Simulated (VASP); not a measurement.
# CrTeSe in VASP: relaxation of cell and atoms with LDA

Aim: the relaxation of cell and atoms of CrTeSe with LDA.

Everything below comes from runs of VASP 6.6.1. Logs are shortened: lines on timing, memory, paths and dates and some standing lists are left out, and cuts for length are marked.

### 1 The cell of the first run

The cell holds a slab with vacuum, 3 atoms: a = 3.347 Å, b = 3.347 Å, c = 30.271 Å, α = 90.00°, β = 90.00°, γ = 120.00°.

### 2 Relaxation of cell and atoms, LDA

File INCAR:

```
PREC = Accurate
ENCUT = 600
EDIFF = 1E-6
ISMEAR = -1
SIGMA = 0.02
LREAL = F
LASPH = T
NELM = 100
ALGO = Normal
ISIF = 3
LWAVE = F
LCHARG = F
LDIPOL = T
IDIPOL = 3
DIPOL = 0.5 0.5 0.297
GGA = CA
IBRION = 2
NSW = 80
EDIFFG = -0.005
```

File KPOINTS:

```
Automatic mesh
0
Gamma
  12 12 1
```

File POSCAR:

```
CrTeSe
1.0
    3.3472798264      0.0000000000      0.0000000000
   -1.6736399132      2.8988293632      0.0000000000
    0.0000000000      0.0000000000     30.2706176368
Cr Se Te
1 1 1
Direct
    0.0000000000      0.0000000000      0.3011942739
    0.3333333333      0.6666666667      0.3500013942
    0.6666666667      0.3333333333      0.2407583820
```

Potentials or basis: VASP PAW LDA potentials, release 64 (Cr_pv, Se, Te).

Run with:

```
$ cat potpaw_LDA.64/Cr_pv/POTCAR potpaw_LDA.64/Se/POTCAR potpaw_LDA.64/Te/POTCAR > POTCAR
$ mpirun -np 1 vasp_std > vasp.out
```

OUTCAR:

```text
PREC = Accurate
   ENCUT = 600
   EDIFF = 1E-6
   ISMEAR = -1
   LREAL = F
   LASPH = T
   NELM = 100
   ISIF = 3
   GGA = CA
   IBRION = 2
   NSW = 80
   EDIFFG = -0.005

 ion  position               nearest neighbor table
   1  0.000  0.000  0.301-   2 2.43   2 2.43   2 2.43   3 2.66   3 2.66   3 2.66
   2  0.333  0.667  0.350-   1 2.43   1 2.43   1 2.43
   3  0.667  0.333  0.241-   1 2.66   1 2.66   1 2.66

  LATTYP: Found a hexagonal cell.
 ALAT       =     3.3472798264
 C/A-ratio  =     9.0433483923

  Lattice vectors:

 A1 = (   3.3472798264,   0.0000000000,   0.0000000000)
 A2 = (  -1.6736399132,   2.8988293632,   0.0000000000)
 A3 = (   0.0000000000,   0.0000000000,  30.2706176368)

Analysis of symmetry for initial positions (statically):
=====================================================================
 Subroutine PRICEL returns:
 Original cell was already a primitive cell.

 Routine SETGRP: Setting up the symmetry group for a
 hexagonal supercell.

 Subroutine GETGRP returns: Found  6 space group operations
 (whereof  6 operations were pure point group operations)
 out of a pool of 24 trial point group operations.

The static configuration has the point symmetry C_3v.

Analysis of symmetry for dynamics (positions and initial velocities):
=====================================================================
 Subroutine PRICEL returns:
 Original cell was already a primitive cell.

 Routine SETGRP: Setting up the symmetry group for a
 hexagonal supercell.

 Subroutine GETGRP returns: Found  6 space group operations
 (whereof  6 operations were pure point group operations)
 out of a pool of 24 trial point group operations.

The dynamic configuration has the point symmetry C_3v.

 Subroutine INISYM returns: Found  6 space group operations
 (whereof  6 operations are pure point group operations),
 and found     1 'primitive' translations

----------------------------------------------------------------------------------------

                                     Primitive cell

  volume of cell :     293.7216

  direct lattice vectors                    reciprocal lattice vectors
     3.347279826  0.000000000  0.000000000     0.298750045  0.172483419  0.000000000
    -1.673639913  2.898829363  0.000000000     0.000000000  0.344966838  0.000000000
     0.000000000  0.000000000 30.270617637     0.000000000  0.000000000  0.033035335

  length of vectors
     3.347279826  3.347279826 30.270617637     0.344966838  0.344966838  0.033035335

  position of ions in fractional coordinates (direct lattice)
     0.000000000  0.000000000  0.301194274
     0.333333333  0.666666667  0.350001394
     0.666666667  0.333333333  0.240758382

  ion indices of the primitive-cell ions
   primitive index   ion index
                 1           1
                 2           2
                 3           3

----------------------------------------------------------------------------------------

 KPOINTS: Automatic mesh

Automatic generation of k-mesh.
 Grid dimensions read from file:
 generate k-points for:   12   12    1

 Generating k-lattice:

  Cartesian coordinates                     Fractional coordinates (reciprocal lattice)
     0.024895837  0.014373618  0.000000000     0.083333333  0.000000000  0.000000000
     0.000000000  0.028747237  0.000000000     0.000000000  0.083333333  0.000000000
     0.000000000  0.000000000  0.033035335     0.000000000  0.000000000  1.000000000

  Length of vectors
     0.028747237  0.028747237  0.033035335

  Shift w.r.t. Gamma in fractional coordinates (k-lattice)
     0.000000000  0.000000000  0.000000000

 Subroutine IBZKPT returns following result:
 ===========================================

 Found     19 irreducible k-points:

 Following reciprocal coordinates:
            Coordinates               Weight
  0.000000  0.000000  0.000000      1.000000
  0.083333 -0.000000  0.000000      6.000000
  0.166667 -0.000000  0.000000      6.000000
  0.250000  0.000000  0.000000      6.000000
  0.333333 -0.000000  0.000000      6.000000
  0.416667  0.000000  0.000000      6.000000
[... 11 lines left out ...]
  0.333333  0.250000  0.000000     12.000000
  0.333333  0.333333  0.000000      2.000000
   k-points           NKPTS =     19   k-points in BZ     NKDIM =     19   number of bands    NBANDS=     16
   number of dos      NEDOS =    301   number of ions     NIONS =      3
   total plane-waves  NPLWV = 196000
   dimension x,y,z NGX =    28 NGY =   28 NGZ =  250
   dimension x,y,z NGXF=    56 NGYF=   56 NGZF=  500
   ions per type =               1   1   1
   NGX,Y,Z   is equivalent  to a cutoff of  13.91, 13.91, 13.73 a.u.
   NGXF,Y,Z  is equivalent  to a cutoff of  27.81, 27.81, 27.46 a.u.
 SYSTEM =  unknown system
   PREC   = accura    normal or accurate (medium, high low for compatibility)
   ISTART =      0    job   : 0-new  1-cont  2-samecut
   ICHARG =      2    charge: 1-file 2-atom 10-const
   ISPIN  =      1    spin polarized calculation?
   LNONCOLLINEAR =      F non collinear calculations
   LSORBIT =      F    spin-orbit coupling
   LASPH  =      T    aspherical Exc in radial PAW
   ENCUT  =  600.0 eV  44.10 Ry    6.64 a.u.   6.69  6.69 60.46*2*pi/ulx,y,z
   NELM   =    100;   NELMIN=  2; NELMDL= -5     # of ELM steps
   EDIFF  = 0.1E-05   stopping-criterion for ELM
   LREAL  =      F    real-space projection
   EDIFFG = -.5E-02   stopping-criterion for IOM
   NSW    =     80    number of steps for IOM
   IBRION =      2    ionic relax: 0-MD 1-quasi-New 2-CG
   NFREE  =      1    steps in history (QN), initial steepest desc. (CG)
   ISIF   =      3    stress and relaxation
   ISYM   =      2    0-nonsym 1-usesym 2-fastsym
   POTIM  = 0.5000    time-step for ionic-motion
   TEBEG  =    0.0;   TEEND  =   0.0 temperature during run
   PSTRESS=    0.0 pullay stress
   NELECT =      24.0000    total number of electrons
   NUPDOWN=      -1.0000    fix difference up-down
   EMIN   =  10.00;   EMAX   =-10.00  energy-range for DOS
   EFERMI =   0.00;   METHOD = LEGACY
   ISMEAR =    -1;   SIGMA  =   0.02  broadening in eV -4-tet -1-fermi 0-gaus
   EFERMI_NEDOS =   21; number of points for ismear=-14 and -15
   IALGO  =     38    algorithm
   IMIX   =      4    mixing-type and parameters
     AMIX     =   0.40;   BMIX     =  1.00
     AMIX_MAG =   1.60;   BMIX_MAG =  1.00
  volume/ion in A,a.u.               =      97.91       660.71
  Fermi-wavevector in a.u.,A,eV,Ry     =   0.710395  1.342452  6.866331  0.504661
  Thomas-Fermi vector in A             =   1.797231
   LORBIT       =      0    0 simple, 1 ext, 2 COOP (PROOUT), +10 PAW based schemes
   GGA     = CA    functional components
   LHFCALC =     F    Hartree Fock is set to
   AEXX    =    0.0000 exact exchange contribution
   IVDW    =     0    specifies the selected vdW correction
   LEPSILON=     F    determine dielectric tensor
   LRPA    =     F    only Hartree local field effects (RPA)
 conjugate gradient relaxation of ions
 non-spin polarized calculation
  energy-cutoff  :      600.00
  volume of cell :      293.72
 maximum number of plane-waves:      9855
 NGX is ok and might be reduce to    28
   NGX = 13   NGY = 13   NGZ =121

--------------------------------------- Ionic step        1  -------------------------------------------

 number of electron      24.0000005 magnetization

 Free energy of the ion-electron system (eV)
  ---------------------------------------------------
  ext. energy  EPLUGINS =         0.00000000
  ---------------------------------------------------
  free energy    TOTEN  =       -18.93670038 eV

  energy without entropy =      -18.93571229  energy(sigma->0) =      -18.93620633

------------------------ aborting loop because EDIFF is reached ----------------------------------------

  FORCE on cell =-STRESS in cart. coord.  units (eV):
  Direction    XX          YY          ZZ          XY          YZ          ZX
  --------------------------------------------------------------------------------------
  -------------------------------------------------------------------------------------
  Total       -2.5201638     -2.5201638     -2.1759768      0.0000000      0.0000000      0.0000000
  in kB      -13.7468562    -13.7468562    -11.8694033      0.0000000      0.0000000      0.0000000
  external PRESSURE =     -13.1210386 kB  Pullay stress =       0.0000000 kB
[... 92 lines left out ...]
  FREE ENERGIE OF THE ION-ELECTRON SYSTEM (eV)
  ---------------------------------------------------
  free  energy   TOTEN  =       -19.0160956569 eV

  energy  without entropy=      -19.0153556125  energy(sigma->0) =      -19.01572563

 dipolmoment           0.000000      0.000000      0.036954 electrons x Angstroem

[... ionic steps 4 to 25 ...]

--------------------------------------- Ionic step       26  -------------------------------------------

 number of electron      24.0000002 magnetization

------------------------ aborting loop because EDIFF is reached ----------------------------------------

  FORCE on cell =-STRESS in cart. coord.  units (eV):
  Direction    XX          YY          ZZ          XY          YZ          ZX
  --------------------------------------------------------------------------------------
  -------------------------------------------------------------------------------------
  Total        0.0305703      0.0305703      0.0274284      0.0000000      0.0000000     -0.0000000
  in kB        0.1780509      0.1780509      0.1597518      0.0000000      0.0000000     -0.0000000
  external PRESSURE =       0.1719512 kB  Pullay stress =       0.0000000 kB
[... 59 lines left out ...]
  energy  without entropy=      -19.0226647108  energy(sigma->0) =      -19.02291150

--------------------------------------- Ionic step       28  -------------------------------------------

 number of electron      24.0000002 magnetization

 dipolmoment           0.000000     -0.000000      0.036959 electrons x Angstroem

 Free energy of the ion-electron system (eV)
  ---------------------------------------------------
  ext. energy  EPLUGINS =         0.00000000
  ---------------------------------------------------
  free energy    TOTEN  =       -19.02315833 eV

  energy without entropy =      -19.02266490  energy(sigma->0) =      -19.02291162

 E-fermi :  -1.9897     XC(G=0):  -2.7818

 val. band max:       -2.0309177280   @ k =   0.3333   0.3333   0.0000
 cond. band min:      -1.9250190807   @ k =   0.2500   0.2500   0.0000
 fundamental gap:      0.1058986473
 Fermi energy:        -1.9896712126

 k-point     1 :       0.0000    0.0000    0.0000
  band No.  band energies     occupation
      1     -44.9059      2.00000
      2     -44.9059      2.00000
      3     -44.9013      2.00000
      4     -16.7921      2.00000
      5     -15.7024      2.00000
      6      -7.9700      2.00000
[... 8 lines left out ...]
     15       1.4986      0.00000
     16       1.8715      0.00000
[... 327 lines left out ...]
      2     -44.9530      2.00000
      3     -44.8854      2.00000
      4     -14.6241      2.00000
      5     -12.6544      2.00000
      6      -7.4489      2.00000
[... 8 lines left out ...]
     15      -0.3699      0.00000
     16       0.1405      0.00000

------------------------ aborting loop because EDIFF is reached ----------------------------------------

 vacuum level on the upper side and lower side of the slab       (xc-potential included)         0.352        -0.367

  FORCE on cell =-STRESS in cart. coord.  units (eV):
  Direction    XX          YY          ZZ          XY          YZ          ZX
  --------------------------------------------------------------------------------------
  -------------------------------------------------------------------------------------
  Total        0.0087018      0.0087018      0.0015980      0.0000000      0.0000000     -0.0000000
  in kB        0.0506819      0.0506819      0.0093070      0.0000000      0.0000000     -0.0000000
  external PRESSURE =       0.0368903 kB  Pullay stress =       0.0000000 kB

 VOLUME and BASIS-vectors are now :
 -----------------------------------------------------------------------------
  energy-cutoff  :      600.00
  volume of cell :      275.09
      direct lattice vectors                 reciprocal lattice vectors
     3.250632396  0.000000000 -0.000000000     0.307632448  0.177611676 -0.000000000
    -1.625316198  2.815130233  0.000000000    -0.000000000  0.355223353  0.000000000
     0.000000000 -0.000000000 30.060841767     0.000000000  0.000000000  0.033265868
[... 9 lines left out ...]
  FREE ENERGIE OF THE ION-ELECTRON SYSTEM (eV)
  ---------------------------------------------------
  free  energy   TOTEN  =       -19.0231583338 eV

  energy  without entropy=      -19.0226649005  energy(sigma->0) =      -19.02291162

 reached required accuracy - stopping structural energy minimisation

 vacuum level on the upper side and lower side of the slab         3.102         2.371
```

It took 21 min on 1 thread of Intel Xeon Platinum 8488C (Sapphire Rapids), shared host; peak memory 0.44 GiB.

What came out:

```
Free energy                           : -19.0232 eV
Relaxed cell                          : a = 3.251 Å, b = 3.251 Å, c = 30.061 Å, α = 90.00°, β = 90.00°, γ = 120.00°
Space group after relaxing (to 0.1 Å) : P3m1 (No. 156)
Energy gained by relaxing             : 28.8 meV/atom
Ionic steps                           : 28
Band gap on the k mesh                : 0.11 eV (least direct gap 0.25 eV)
```

Forces in eV/Å, atoms in the order of the input:
```
Cr   0.000  0.000  0.003
Se   0.000  0.000  0.000
Te   0.000  0.000 -0.002
```

The path:
| step | energy change (eV) | largest force (eV/Å) | pressure (GPa) | volume (Å³) |
| --- | --- | --- | --- | --- |
| 1 | 0.0000 | 0.6728 | -1.31 | 293.72 |
| 2 | 0.0325 | 1.4109 | 1.88 | 260.94 |
| 3 | -0.0794 | 0.1898 | -0.05 | 277.95 |
| 4 | -0.0794 | 0.2096 | -0.03 | 277.64 |
| 5 | -0.0850 | 0.0820 | 0.00 | 276.12 |
| 6 | -0.0860 | 0.1091 | 0.01 | 275.17 |
| 7 | -0.0864 | 0.0138 | -0.02 | 275.23 |
| 8 | -0.0864 | 0.0100 | -0.01 | 275.22 |
| 9 | -0.0864 | 0.0107 | -0.03 | 275.22 |
| 10 | -0.0864 | 0.0399 | 0.04 | 274.56 |
| 11 | -0.0865 | 0.0033 | 0.01 | 275.04 |
| 12 | -0.0865 | 0.0025 | 0.02 | 275.08 |
| 13 | -0.0865 | 0.0060 | -0.01 | 275.15 |
| 14 | -0.0865 | 0.0049 | -0.02 | 275.13 |
| 15 | -0.0865 | 0.0036 | -0.02 | 275.10 |
| 16 | -0.0865 | 0.0030 | -0.01 | 275.09 |
| 17 | -0.0865 | 0.0023 | -0.01 | 275.08 |
| 18 | -0.0865 | 0.0015 | 0.02 | 275.08 |
| 19 | -0.0864 | 0.0173 | -0.03 | 275.44 |
| 20 | -0.0865 | 0.0072 | -0.02 | 275.23 |
| 21 | -0.0865 | 0.0033 | -0.01 | 275.15 |
| 22 | -0.0865 | 0.0029 | -0.02 | 275.13 |
| 23 | -0.0865 | 0.0028 | -0.02 | 275.11 |
| 24 | -0.0865 | 0.0027 | -0.01 | 275.09 |
| 25 | -0.0865 | 0.0027 | -0.01 | 275.09 |
| 26 | -0.0865 | 0.0028 | 0.02 | 275.08 |
| 27 | -0.0865 | 0.0027 | -0.01 | 275.09 |
| 28 | -0.0865 | 0.0026 | 0.00 | 275.09 |

Final structure:
```xyz
3
Lattice="3.2506 0.0000 0.0000 -1.6253 2.8151 0.0000 0.0000 0.0000 30.0608" Properties=species:S:1:pos:R:3 pbc="T T T"
Cr   -1.6253    2.8151    9.0505
Se    0.0000    1.8768   10.5192
Te    1.6253    0.9384    7.2431
```

Caveat: the relaxation moved the vacuum too, so the length across it says nothing of the material; spin-orbit coupling is left out, which moves the levels of the heavy elements.
